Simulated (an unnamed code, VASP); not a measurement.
# Si3Sn in VASP and in the unnamed code

File POSCAR:

```
Si3Sn
1.0
    2.0034731729      1.1567057758      6.5666612603
   -2.0034731729      1.1567057758      6.5666612603
    0.0000000000     -2.3134115512      6.5666612604
Si Sn
3 1
Direct
    1.0061337069      0.0061337069      0.0061337069
    0.4931881578      0.4931881578      0.4931881578
    0.3753444186      0.3753444186      0.3753444186
    0.8753337167      0.8753337167      0.8753337167
```

The input INCAR.step1:

```
PREC = Accurate ; ENCUT = 520
ISMEAR = 0 ; SIGMA = 0.01
LREAL = False ; LASPH = True
NELM = 100 ; NBANDS = 21
GGA = PE ; ALGO = Normal
EDIFF = 1E-4 ; LWAVE = True
LCHARG = False
```

File INCAR.step2:

```
PREC = Accurate ; ENCUT = 520
EDIFF = 1E-6 ; ISMEAR = 0
SIGMA = 0.01 ; LREAL = False
LASPH = True ; NELM = 100
ALGO = Normal ; ISIF = 2
LWAVE = False ; LCHARG = True
METAGGA = R2SCAN ; LMIXTAU = True
LELF = True ; LVHAR = True
NBANDS = 21 ; ISTART = 1
```

Contents of KPOINTS:

```
regular mesh
0
Gamma
  6 6 6
```

Input for the unnamed code:

```yaml
crystal:
  lattice:
    - [2.0034731729, 1.1567057758, 6.5666612603]
    - [-2.0034731729, 1.1567057758, 6.5666612603]
    - [0.0, -2.3134115512, 6.5666612604]
  atoms:
    - { symbol: Si, position: [1.0061337069, 0.0061337069, 0.0061337069] }
    - { symbol: Si, position: [0.4931881578, 0.4931881578, 0.4931881578] }
    - { symbol: Si, position: [0.3753444186, 0.3753444186, 0.3753444186] }
    - { symbol: Sn, position: [0.8753337167, 0.8753337167, 0.8753337167] }
kpoints:
  mp_grid: { grid: [6, 6, 6] }
hamiltonian:
  xc: r2scan
scf:
  occupations: { method: fixed }
  n_extra_bands: 5
output:
  forces: true
  stress: true
  eigenvalues: true
```

Alike in both runs: task single point; functional r2SCAN; k mesh 6 × 6 × 6; no spin polarisation.

```csv
,VASP,unnamed code
version,VASP 6.6.1,unnamed code
potentials or method,"VASP PAW PBE potentials, release 64 (Si, Sn_d)","plane waves, PAW"
plane-wave cutoff (eV),520,500
occupations,"gaussian, width 0.01 eV",fixed
valence electrons in the cell,26,26
```

The unnamed code gave:

```
gap on the k mesh at the Fermi level (eV) : 0.36
pressure (GPa)                            : 2.5
rms of the force components (eV/Å)        : 0.033
```

**Question.** What did VASP give for the same quantities?

**Answer.** gap on the k mesh at the Fermi level (eV): 0.37; pressure (GPa): 2.4; rms of the force components (eV/Å): 0.031.

VASP's potentials were made for PBE, not for r2SCAN. Atom by atom the forces differ by 0.003 eV/Å (rms over components).

How long it took:

|  | VASP | unnamed code |
| --- | --- | --- |
| wall time | not given | 3.7 s |
| run on | 1 core | 2 threads |
| processor | Intel Xeon 8259CL | Intel Xeon 6975P-C (Granite Rapids) |
| launch command | `mpirun -np 1 vasp_std > vasp.out` | `dft run input.yaml --threads 2 --pin off --max-ram 2764MiB --backend cpu --events-out ev --progress --plain --runs-dir out` |

Each time is that of a single run on a shared host, so it is rough. A time includes anything else that the run computed. The unnamed code was a development build. These times show the scale of the cost.
